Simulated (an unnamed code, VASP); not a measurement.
One calculation of Fe3N, two programs

The input INCAR:

```
  PREC = Accurate
  ENCUT = 600
  EDIFF = 1E-6
  ISMEAR = 0
  SIGMA = 0.05
  LREAL = F
  LASPH = T
  NELM = 120
  ALGO = Normal
  ISIF = 2
  LWAVE = F
  LCHARG = T
  LELF = T
  LVHAR = T
  NBANDS = 39
  GGA_COMPAT = F
```

Contents of KPOINTS:

```
Automatic mesh
0
Gamma
  3 3 3
```

The input POSCAR:

```
Fe3N
1.0
    4.7160018200      0.0000000000      0.0000000000
   -2.3580009100      4.0841773800      0.0000000000
    0.0000000000      0.0000000000      4.3940000000
Fe N
6 2
Direct
    0.0000000000      0.6665500000      0.0000000000
    0.3334500000      0.3334500000      0.0000000000
    0.6665500000      0.0000000000      0.0000000000
    0.3334500000      0.0000000000      0.5000000000
    0.6665500000      0.6665500000      0.5000000000
    0.0000000000      0.3334500000      0.5000000000
    0.3333333300      0.6666666700      0.2500000000
    0.6666666700      0.3333333300      0.7500000000
```

Input for the unnamed code:

```yaml
crystal:
  lattice:
    - [4.71600182, 0.0, 0.0]
    - [-2.35800091, 4.08417738, 0.0]
    - [0.0, 0.0, 4.394]
  atoms:
    - { symbol: Fe, position: [0.0, 0.66655, 0.0] }
    - { symbol: Fe, position: [0.33345, 0.33345, 0.0] }
    - { symbol: Fe, position: [0.66655, 0.0, 0.0] }
    - { symbol: Fe, position: [0.33345, 0.0, 0.5] }
    - { symbol: Fe, position: [0.66655, 0.66655, 0.5] }
    - { symbol: Fe, position: [0.0, 0.33345, 0.5] }
    - { symbol: "N", position: [0.33333333, 0.66666667, 0.25] }
    - { symbol: "N", position: [0.66666667, 0.33333333, 0.75] }
hamiltonian:
  xc: lda
  pseudopotentials: { kind: paw }
basis:
  ecutwfc: 420
kpoints:
  mp_grid: { grid: [3, 3, 3] }
scf:
  occupations: { method: gaussian, width: 0.05 }
  lower_state_search: "off"
  max_iter: 60
output:
  forces: true
  stress: true
```

Alike in both runs: task single point; functional LDA; k mesh 3 × 3 × 3; occupations gaussian, width 0.05 eV; no spin polarisation.

```csv
,VASP,unnamed code
version,VASP 6.6.1,unnamed code
potentials or method,"VASP PAW LDA potentials, release 64 (Fe, N)","PAW, plane waves, scalar-relativistic"
plane-wave cutoff (eV),600,420
valence electrons in the cell,58,106
```

The unnamed code gave:

```
rms of the force components (eV/Å) : 0.127
```

**Question.** Which values does VASP return?

**Answer.** rms of the force components (eV/Å): 0.099.

LDA's correlation is that of Perdew and Zunger in VASP and of Perdew and Wang (1992) in the unnamed code. Atom by atom the forces differ by 0.028 eV/Å (rms over components). VASP's potentials hold 58 valence electrons a cell and the unnamed code's 106, so a difference there can come from the potentials and not from the codes.

The k mesh is coarse, so the values compare programs but aren't converged.

Run times:

|  | unnamed code | VASP |
| --- | --- | --- |
| wall time | 0.97 s | not given |
| run on | 2 threads | 1 core |
| processor | Intel Xeon 6975P-C (Granite Rapids) | Intel Xeon 8259CL |
| launch command | `dft run input.yaml --threads 2 --pin off --max-ram 5120MiB --backend cpu --events-out ev --progress --plain --runs-dir out` | `mpirun -np 1 vasp_std > vasp.out` |

Each time is that of a single run on a host shared with other jobs, which can slow it. A run may also have computed things that aren't shown. The unnamed code was a development build. These times show the scale of the cost.
